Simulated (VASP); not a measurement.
Wanted: the native input for a VASP 6.6.1 run.

```yaml
Task: single point
Functional: r2SCAN
Potentials_or_basis: VASP PAW PBE potentials, release 64 (Ru_pv, Pt)
Cutoff: 440 eV
k_mesh: 6 × 6 × 1
Occupations: methfessel-paxton, width 0.1 eV
Spin: no spin polarisation
Dipole_correction: yes
Further_INCAR_settings: ALGO = Normal; EDIFF = 1e-06; NBANDS = 116
```

The system is Ru14Pt, a slab with vacuum.

```
Ru Pt
1.0
     4.05431    2.34076    0.00000
    -4.05431    2.34076    0.00000
     0.00000    0.00000   20.54068
Ru Pt
14 1
Direct
  0.33333 0.33333 0.29384
  0.66667 0.00000 0.29411
  0.00000 0.66667 0.29411
  0.33333 0.99830 0.39349
  0.66836 0.66836 0.39349
  0.99830 0.33333 0.39349
  0.66667 0.00000 0.50000
  0.00000 0.66667 0.50000
  0.33333 0.99830 0.60651
  0.66836 0.66836 0.60651
  0.99830 0.33333 0.60651
  0.33333 0.33333 0.70616
  0.66667 0.00000 0.70589
  0.00000 0.66667 0.70589
  0.33333 0.33333 0.50000
```

These files were run (other wordings do the same):

POSCAR

```
Ru14Pt
1.0
    4.0543107257      2.3407573889      0.0000000000
   -4.0543107257      2.3407573889      0.0000000000
    0.0000000000      0.0000000000     20.5406794142
Ru Pt
14 1
Direct
    0.3333333333      0.3333333333      0.2938435386
    0.6666666667      0.0000000000      0.2941113881
    0.0000000000      0.6666666667      0.2941113881
    0.3333333333     -0.0016974437      0.3934867252
    0.6683641104      0.6683641104      0.3934867252
    0.9983025563      0.3333333333      0.3934867252
    0.6666666667      0.0000000000      0.4999998406
    0.0000000000      0.6666666667      0.4999998406
    0.3333333333     -0.0016974546      0.6065133133
    0.6683641213      0.6683641213      0.6065133133
    0.9983025454      0.3333333333      0.6065133133
    0.3333333333      0.3333333333      0.7061565686
    0.6666666667      0.0000000000      0.7058886293
    0.0000000000      0.6666666667      0.7058886293
    0.3333333333      0.3333333333      0.5000000615
```

INCAR.step1

```
PREC     = Accurate       # precision mode
ENCUT    = 440            # plane-wave cutoff, eV
ISMEAR   = 1              # smearing method
SIGMA    = 0.1            # smearing width, eV
LREAL    = False          # projectors in reciprocal space
LASPH    = True           # aspherical terms in the spheres
NELM     = 120            # most SCF steps
LDIPOL   = True         
IDIPOL   = 3            
DIPOL    = 0.5 0.5 0.500
NBANDS   = 116            # bands
GGA      = PE             # functional
ALGO     = Normal         # electronic algorithm
EDIFF    = 1E-5           # SCF threshold, eV
LWAVE    = True           # write WAVECAR
LCHARG   = False          # write CHGCAR
GGA_COMPAT= False        
NELMDL   = -8
```

INCAR.step2

```
PREC     = Accurate       # precision mode
ENCUT    = 440            # plane-wave cutoff, eV
EDIFF    = 1E-6           # SCF threshold, eV
ISMEAR   = 1              # smearing method
SIGMA    = 0.1            # smearing width, eV
LREAL    = False          # projectors in reciprocal space
LASPH    = True           # aspherical terms in the spheres
NELM     = 120            # most SCF steps
ALGO     = Normal         # electronic algorithm
ISIF     = 2              # what is computed and relaxed
LWAVE    = False          # write WAVECAR
LCHARG   = False          # write CHGCAR
LDIPOL   = True         
IDIPOL   = 3            
DIPOL    = 0.5 0.5 0.500
METAGGA  = R2SCAN         # meta-GGA
LMIXTAU  = True         
NBANDS   = 116            # bands
ISTART   = 1            
GGA_COMPAT= False
```

KPOINTS

```
Automatic mesh
0
Gamma
  6 6 1
```

Potentials or basis: VASP PAW PBE potentials, release 64 (Ru_pv, Pt).

Command:

```sh
$ cat potpaw_PBE.64/Ru_pv/POTCAR potpaw_PBE.64/Pt/POTCAR > POTCAR
$ cp INCAR.step1 INCAR
$ mpirun -np 1 vasp_std > vasp.out
$ cp INCAR.step2 INCAR
$ mpirun -np 1 vasp_std > vasp.out
```

It gave:

```json
{"Largest force": "0.082 eV/Å", "Band gap on the k mesh": "zero (bands 103 and 104 overlap by 0.32 eV)"}
```

Caveat: the PAW data sets were made with another functional, which shifts forces and pressure a little; spin-orbit coupling is left out, which moves the levels of the heavy elements.

It took 29 min on 1 thread of Intel(R) Xeon(R) Platinum 8259CL CPU @ 2.50GHz (Skylake/Cascade Lake) (shared host), peak memory 0.5 GiB.
